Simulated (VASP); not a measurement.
# Ir (Fm-3m) in VASP: a series of runs

Runs on Ir. Level: PBEsol. Tasks: elastic constants.

Program: VASP 6.6.1. These are calculated values, not measurements. Logs are shortened: lines on timing, memory, paths and dates and some standing lists are left out, and cuts for length are marked.

### 1 The cell of the first run

The structure is cubic, space group Fm-3m (No. 225). Conventional cell: a = 3.798 Å, b = 3.798 Å, c = 3.798 Å, α = 90.00°, β = 90.00°, γ = 90.00°. Ir (site symmetry m-3m) has 12 Ir at 2.69 Å within 3.5 Å.

### 2 Elastic constants, PBEsol

INCAR reads:

```
ALGO = Normal
EDIFF = 1E-8
ENCUT = 600
GGA = PS
IBRION = 6
ISIF = 3
ISMEAR = -1
LASPH = T
LCHARG = F
LREAL = F
LWAVE = F
NBANDS = 10
NELM = 60
NFREE = 2
NSW = 1
POTIM = 0.015
PREC = Accurate
SIGMA = 0.15
```

KPOINTS reads:

```
k-points
0
Gamma
  20 20 20
```

POSCAR reads:

```
Ir
1.0
    0.0000000000      1.8990587510      1.8990587510
    1.8990587510      0.0000000000      1.8990587510
    1.8990587510      1.8990587510      0.0000000000
Ir
1
Direct
    0.0000000000      0.0000000000      0.0000000000
```

Potentials or basis: VASP PAW PBE potentials, release 64 (Ir).

Started as:

```sh
$ cat potpaw_PBE.64/Ir/POTCAR > POTCAR
$ mpirun -np 1 vasp_std > vasp.out
```

OUTCAR:

```text
EDIFF = 1E-8
   ENCUT = 600
   GGA = PS
   IBRION = 6
   ISIF = 3
   ISMEAR = -1
   LASPH = T
   LREAL = F
   NELM = 60
   NFREE = 2
   NSW = 1
   POTIM = 0.015
   PREC = Accurate

 ion  position               nearest neighbor table
   1  0.000  0.000  0.000-

  LATTYP: Found a face centered cubic cell.
 ALAT       =     3.7981175020

  Lattice vectors:

 A1 = (   0.0000000000,   1.8990587510,   1.8990587510)
 A2 = (   1.8990587510,   0.0000000000,   1.8990587510)
 A3 = (   1.8990587510,   1.8990587510,   0.0000000000)

Analysis of symmetry for initial positions (statically):
=====================================================================
 Subroutine PRICEL returns:
 Original cell was already a primitive cell.

 Routine SETGRP: Setting up the symmetry group for a
 face centered cubic supercell.

 Subroutine GETGRP returns: Found 48 space group operations
 (whereof 48 operations were pure point group operations)
 out of a pool of 48 trial point group operations.

The static configuration has the point symmetry O_h .

Analysis of symmetry for dynamics (positions and initial velocities):
=====================================================================
 Subroutine PRICEL returns:
 Original cell was already a primitive cell.

 Routine SETGRP: Setting up the symmetry group for a
 face centered cubic supercell.

 Subroutine GETGRP returns: Found 48 space group operations
 (whereof 48 operations were pure point group operations)
 out of a pool of 48 trial point group operations.

The dynamic configuration has the point symmetry O_h .

 Subroutine INISYM returns: Found 48 space group operations
 (whereof 48 operations are pure point group operations),
 and found     1 'primitive' translations

----------------------------------------------------------------------------------------

                                     Primitive cell

  volume of cell :      13.6976

  direct lattice vectors                    reciprocal lattice vectors
     0.000000000  1.899058751  1.899058751    -0.263288326  0.263288326  0.263288326
     1.899058751  0.000000000  1.899058751     0.263288326 -0.263288326  0.263288326
     1.899058751  1.899058751  0.000000000     0.263288326  0.263288326 -0.263288326

  length of vectors
     2.685674641  2.685674641  2.685674641     0.456028758  0.456028758  0.456028758

  position of ions in fractional coordinates (direct lattice)
     0.000000000  0.000000000  0.000000000

  ion indices of the primitive-cell ions
   primitive index   ion index
                 1           1

----------------------------------------------------------------------------------------

 KPOINTS: k-points

Automatic generation of k-mesh.
 Grid dimensions read from file:
 generate k-points for:   20   20   20

 Generating k-lattice:

  Cartesian coordinates                     Fractional coordinates (reciprocal lattice)
    -0.013164416  0.013164416  0.013164416     0.050000000  0.000000000  0.000000000
     0.013164416 -0.013164416  0.013164416     0.000000000  0.050000000  0.000000000
     0.013164416  0.013164416 -0.013164416     0.000000000  0.000000000  0.050000000

  Length of vectors
     0.022801438  0.022801438  0.022801438

  Shift w.r.t. Gamma in fractional coordinates (k-lattice)
     0.000000000  0.000000000  0.000000000

 Subroutine IBZKPT returns following result:
 ===========================================

 Found    256 irreducible k-points:

 Following reciprocal coordinates:
            Coordinates               Weight
  0.000000  0.000000  0.000000      1.000000
  0.050000  0.000000  0.000000      8.000000
  0.100000  0.000000  0.000000      8.000000
  0.150000  0.000000  0.000000      8.000000
  0.200000  0.000000  0.000000      8.000000
  0.250000  0.000000  0.000000      8.000000
[... 16 lines left out ...]
 -0.400000  0.050000  0.000000     24.000000
 -0.350000  0.050000  0.000000     24.000000
 [... further k-points ...]
   k-points           NKPTS =    256   k-points in BZ     NKDIM =    256   number of bands    NBANDS=     10
   number of dos      NEDOS =    301   number of ions     NIONS =      1
   total plane-waves  NPLWV =  13824
   dimension x,y,z NGX =    24 NGY =   24 NGZ =   24
   dimension x,y,z NGXF=    48 NGYF=   48 NGZF=   48
[... 23 lines left out ...]
   PSTRESS=    0.0 pullay stress
   NELECT =       9.0000    total number of electrons
   NUPDOWN=      -1.0000    fix difference up-down
   EMIN   =  10.00;   EMAX   =-10.00  energy-range for DOS
   EFERMI =   0.00;   METHOD = LEGACY
   ISMEAR =    -1;   SIGMA  =   0.15  broadening in eV -4-tet -1-fermi 0-gaus
   EFERMI_NEDOS =   21; number of points for ismear=-14 and -15
   IALGO  =     38    algorithm
   IMIX   =      4    mixing-type and parameters
     AMIX     =   0.40;   BMIX     =  1.00
     AMIX_MAG =   1.60;   BMIX_MAG =  1.00
  volume/ion in A,a.u.               =      13.70        92.44
  Fermi-wavevector in a.u.,A,eV,Ry     =   1.423226  2.689508 27.559592  2.025573
  Thomas-Fermi vector in A             =   2.543846
   LORBIT       =      0    0 simple, 1 ext, 2 COOP (PROOUT), +10 PAW based schemes
   GGA     = PS    functional components
   LHFCALC =     F    Hartree Fock is set to
   AEXX    =    0.0000 exact exchange contribution
   IVDW    =     0    specifies the selected vdW correction
   LEPSILON=     F    determine dielectric tensor
   LRPA    =     F    only Hartree local field effects (RPA)
 finite differences with symmetry
 non-spin polarized calculation
  energy-cutoff  :      600.00
  volume of cell :       13.70
 maximum number of plane-waves:       471
 NGX is ok and might be reduce to    24
   NGX = 11   NGY = 11   NGZ = 11

--------------------------------------- Ionic step        1  -------------------------------------------

 number of electron       9.0000000 magnetization

 Free energy of the ion-electron system (eV)
  ---------------------------------------------------
  ext. energy  EPLUGINS =         0.00000000
  ---------------------------------------------------
  free energy    TOTEN  =        -9.83904452 eV

  energy without entropy =       -9.77544078  energy(sigma->0) =       -9.80724265

------------------------ aborting loop because EDIFF is reached ----------------------------------------

  FORCE on cell =-STRESS in cart. coord.  units (eV):
  Direction    XX          YY          ZZ          XY          YZ          ZX
  --------------------------------------------------------------------------------------
  -------------------------------------------------------------------------------------
  Total        1.0514059      1.0514059      1.0514059      0.0000000      0.0000000     -0.0000000
  in kB      122.9803732    122.9803732    122.9803732      0.0000000      0.0000000     -0.0000000
  external PRESSURE =     122.9803732 kB  Pullay stress =       0.0000000 kB
[... 86 lines left out ...]
  FREE ENERGIE OF THE ION-ELECTRON SYSTEM (eV)
  ---------------------------------------------------
  free  energy   TOTEN  =        -9.8161109123 eV

  energy  without entropy=       -9.7543453818  energy(sigma->0) =       -9.78522815

[... ionic steps 4 to 12 ...]

--------------------------------------- Ionic step       13  -------------------------------------------

 number of electron       9.0000000 magnetization

------------------------ aborting loop because EDIFF is reached ----------------------------------------
[... 65 lines left out ...]
--------------------------------------- Ionic step       15  -------------------------------------------

 number of electron       9.0000000 magnetization

 Free energy of the ion-electron system (eV)
  ---------------------------------------------------
  ext. energy  EPLUGINS =         0.00000000
  ---------------------------------------------------
  free energy    TOTEN  =        -9.83904456 eV

  energy without entropy =       -9.77544083  energy(sigma->0) =       -9.80724269

 E-fermi :  10.7845     XC(G=0): -14.2917

 val. band max:       10.7843703157   @ k =   0.3000   0.2000   0.0000
 cond. band min:      10.7861509537   @ k =  -0.4000   0.4500   0.0500
 fundamental gap:      0.0017806380
 Fermi energy:        10.7844804060

 k-point     1 :       0.0000    0.0000    0.0000
  band No.  band energies     occupation
      1      -0.7270      2.00000
      2       6.7181      2.00000
      3       6.7181      2.00000
      4       6.7181      2.00000
      5       9.5750      1.99937
      6       9.5750      1.99937
      7      25.0684      0.00000
      8      30.8351      0.00000
      9      30.8351      0.00000
     10      30.8351      0.00000
[... 287 lines left out ...]
 k-point    24 :      -0.3500    0.0500    0.0000
  band No.  band energies     occupation
      1       2.4043      2.00000
      2       6.7834      2.00000
      3       6.8996      2.00000
      4       7.5786      2.00000
      5      10.6420      1.44227
      6      11.4714      0.02031
      7      21.2901      0.00000
      8      25.9171      0.00000
      9      31.7687      0.00000
     10      33.4545      0.00000

 [... further k-points ...]

------------------------ aborting loop because EDIFF is reached ----------------------------------------

  FORCE on cell =-STRESS in cart. coord.  units (eV):
  Direction    XX          YY          ZZ          XY          YZ          ZX
  --------------------------------------------------------------------------------------
  -------------------------------------------------------------------------------------
  Total        1.0513843      1.0513843      1.0513843      0.0000000     -0.0000000      0.0000000
  in kB      122.9778472    122.9778472    122.9778472      0.0000000     -0.0000000      0.0000000
  external PRESSURE =     122.9778472 kB  Pullay stress =       0.0000000 kB
[... 16 lines left out ...]
  FREE ENERGIE OF THE ION-ELECTRON SYSTEM (eV)
  ---------------------------------------------------
  free  energy   TOTEN  =        -9.8390445555 eV

  energy  without entropy=       -9.7754408314  energy(sigma->0) =       -9.80724269

 INTERNAL STRAIN TENSORS FROM STRAINED CELLS
 ============================================

 INTERNAL STRAIN TENSOR FOR ION    1 for displacements in x,y,z  (eV/Angst):
          X           Y           Z          XY          YZ          ZX
  --------------------------------------------------------------------------------
  x     0.00000    -0.00000    -0.00000     0.00000     0.00000    -0.00000
  y     0.00000     0.00000    -0.00000    -0.00000     0.00000     0.00000
  z    -0.00000     0.00000    -0.00000     0.00000    -0.00000    -0.00000

 INTERNAL STRAIN TENSORS FROM DISPLACED ATOMS
 ============================================

 INTERNAL STRAIN TENSOR FOR ION    1 for displacements in x,y,z  (eV/Angst):
          X           Y           Z          XY          YZ          ZX
  --------------------------------------------------------------------------------
  x     0.00000     0.00000     0.00000     0.00000     0.00000     0.00000
  y     0.00000     0.00000     0.00000     0.00000     0.00000     0.00000
  z     0.00000     0.00000     0.00000     0.00000     0.00000     0.00000

 Eigenvectors and eigenvalues of the dynamical matrix
 ----------------------------------------------------

   1 f  =    0.000000 THz     0.000000 2PiTHz    0.000000 cm-1     0.000000 meV
             X         Y         Z           dx          dy          dz
      0.000000  0.000000  0.000000     0.867530   -0.497384    0.000000

   2 f  =    0.000000 THz     0.000000 2PiTHz    0.000000 cm-1     0.000000 meV
             X         Y         Z           dx          dy          dz
      0.000000  0.000000  0.000000    -0.497384   -0.867530    0.000000

   3 f  =    0.000000 THz     0.000000 2PiTHz    0.000000 cm-1     0.000000 meV
             X         Y         Z           dx          dy          dz
      0.000000  0.000000  0.000000     0.000000    0.000000    1.000000

--------------------------------------------------------------------------------------------------------

 ELASTIC MODULI CONTR FROM IONIC RELAXATION (kBar)
 Direction    XX          YY          ZZ          XY          YZ          ZX
 --------------------------------------------------------------------------------
 XX           0.0000      0.0000      0.0000      0.0000      0.0000      0.0000
 YY           0.0000      0.0000      0.0000      0.0000      0.0000      0.0000
 ZZ           0.0000      0.0000      0.0000      0.0000      0.0000      0.0000
 XY           0.0000      0.0000      0.0000      0.0000      0.0000      0.0000
 YZ           0.0000      0.0000      0.0000      0.0000      0.0000      0.0000
 ZX           0.0000      0.0000      0.0000      0.0000      0.0000      0.0000
 --------------------------------------------------------------------------------

 TOTAL ELASTIC MODULI (kBar)
 Direction    XX          YY          ZZ          XY          YZ          ZX
 --------------------------------------------------------------------------------
 XX        7106.6803   2971.0219   2971.0219      0.0000      0.0000     -0.0000
 YY        2971.0219   7106.6803   2971.0219      0.0000      0.0000     -0.0000
 ZZ        2971.0219   2971.0219   7106.6803      0.0000      0.0000     -0.0000
 XY           0.0000      0.0000      0.0000   3144.4452      0.0000     -0.0000
 YZ           0.0000      0.0000      0.0000      0.0000   3144.4452     -0.0000
 ZX          -0.0000     -0.0000     -0.0000     -0.0000     -0.0000   3144.4452
 --------------------------------------------------------------------------------
```

Wall time 14 min (1 thread of AMD EPYC 9R45 (Zen 5), shared host); peak memory 0.68 GiB.

Results:

- Elastic constants C11, C12, C44: 723, 309, 314 GPa
- Voigt bulk modulus: 447 GPa

Elastic tensor in Voigt notation (GPa, in the Cartesian axes of the cell as first typed):
```
723 309 309   0   0   0
309 723 309   0   0   0
309 309 723   0   0   0
  0   0   0 314   0   0
  0   0   0   0 314   0
  0   0   0   0   0 314
```

Clamped-ion elastic tensor (GPa):
```
723 309 309   0   0   0
309 723 309   0   0   0
309 309 723   0   0   0
  0   0   0 314   0   0
  0   0   0   0 314   0
  0   0   0   0   0 314
```

On the elastic constants: the cell is under a pressure of 12.3 GPa, the mean of the first three numbers on the first "in kB" line of OUTCAR. By the convention of its IBRION = 6 tables, VASP leaves the pressure out of the nine constants of the upper-left block (C11, C12, …, C33). The slopes of stress against strain, which give the moduli and decide stability, include it. So 12.3 GPa was added to those nine, and the others, such as C44, are unchanged. That makes C11 723 GPa in place of 711, and the Voigt bulk modulus 447 GPa in place of 435. The table in the OUTCAR excerpt is as VASP printed it.

Caveat: the cell is under stress, which shifts elastic constants; the PAW data sets were made with another functional, which shifts forces and pressure a little; spin-orbit coupling is left out, which moves the levels of the heavy elements.

### 3 Elastic constants, PBEsol

This run uses another cell than the first one, of 13.89 Å³/atom.

INCAR reads:

```
PREC     = Accurate       # precision mode
ENCUT    = 600            # plane-wave cutoff, eV
EDIFF    = 1E-8           # SCF threshold, eV
ISMEAR   = -1             # smearing method
SIGMA    = 0.15           # smearing width, eV
LREAL    = F              # projectors in reciprocal space
LASPH    = T              # aspherical terms in the spheres
NELM     = 100            # most SCF steps
ALGO     = Fast           # electronic algorithm
ISIF     = 3              # what is computed and relaxed
LWAVE    = F              # write WAVECAR
LCHARG   = F              # write CHGCAR
GGA      = PS             # functional
IBRION   = 6              # ionic algorithm
NFREE    = 2            
POTIM    = 0.015          # step
NSW      = 1              # ionic steps
```

KPOINTS reads:

```
regular mesh
0
Gamma
  20 20 20
```

POSCAR reads:

```
Ir
1.0
    0.0000000000      1.9080372842      1.9080372842
    1.9080372842      0.0000000000      1.9080372842
    1.9080372842      1.9080372842      0.0000000000
Ir
1
Direct
    0.0000000000      0.0000000000      0.0000000000
```

Potentials or basis: VASP PAW PBE potentials, release 64 (Ir).

Started as:

```sh
$ cat potpaw_PBE.64/Ir/POTCAR > POTCAR
$ mpirun -np 1 vasp_std > vasp.out
```

Wall time 17 min (1 thread of AMD EPYC 9R45 (Zen 5), shared host); peak memory 0.62 GiB.

It converged, with:

```
Elastic constants C11, C12, C44 : 681, 284, 297 GPa
Voigt bulk modulus              : 417 GPa
```

Elastic tensor in Voigt notation (GPa, in the Cartesian axes of the cell as first typed):
```
681 284 284   0   0   0
284 681 284   0   0   0
284 284 681   0   0   0
  0   0   0 297   0   0
  0   0   0   0 297   0
  0   0   0   0   0 297
```

Clamped-ion elastic tensor (GPa):
```
681 284 284   0   0   0
284 681 284   0   0   0
284 284 681   0   0   0
  0   0   0 297   0   0
  0   0   0   0 297   0
  0   0   0   0   0 297
```

On the elastic constants: here the cell is under a pressure of 6.2 GPa, so 6.2 GPa was added to the nine constants of the upper-left block (C11, C12, …, C33). That makes C11 681 GPa in place of 675, and the Voigt bulk modulus 417 GPa in place of 411.

Caveat: the cell is under stress, which shifts elastic constants; the PAW data sets were made with another functional, which shifts forces and pressure a little; spin-orbit coupling is left out, which moves the levels of the heavy elements.
